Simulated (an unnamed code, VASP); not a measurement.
**One calculation of GeP4, two programs**

```
Ge P
1.0
    -2.31765    2.31765    3.86057
     2.31765   -2.31765    3.86057
     2.31765    2.31765   -3.86057
Ge P
1 4
Direct
  0.00000 0.00000 0.00000
  0.25000 0.75000 0.50000
  0.75000 0.25000 0.50000
  0.34166 0.34166 0.00000
  0.65834 0.65834 0.00000
```

Change from the starting cell: species swapped into the BaAl4 type (I4/mmm, No. 139).

Alike in both runs: functional PBE; k mesh 12 × 12 × 12; occupations gaussian, width 0.1 eV; no spin polarisation.

The unnamed code relaxed the structure, and its values are those at the end. VASP's run is a single point on that final structure, the one shown.

|  | VASP | unnamed code |
| --- | --- | --- |
| version | VASP 6.6.1 | unnamed code |
| potentials or method | VASP PAW PBE potentials, release 64 (Ge_d, P) | scalar-relativistic, plane waves, PAW |
| plane-wave cutoff (eV) | 520 | 420 |
| valence electrons in the cell | 34 | 34 |

|  | VASP | unnamed code | unnamed code less VASP |
| --- | --- | --- | --- |
| gap on the k mesh at the Fermi level (eV) | none | none | - |
| pressure (GPa) | -0.1 | 0.0 | +0.14 |

A gap of «none» marks a metal or a gap that the smearing closes.

How long it took:

|  | unnamed code | VASP |
| --- | --- | --- |
| wall time | 76 s | not given |
| run on | 1 thread | 1 core |
| processor | Arm Neoverse V2 | Intel Xeon 6975P-C (Granite Rapids) |
| launch command | `dft run input.yaml --threads 1 --pin off --max-ram 2560MiB --backend cpu --events-out ev --progress --plain --runs-dir out` | `mpirun -np 1 vasp_std > vasp.out` |

Each time is that of a single run on a host shared with other jobs, which can slow it. The unnamed code's time covers its whole relaxation, of 4 steps. The unnamed code was a development build.
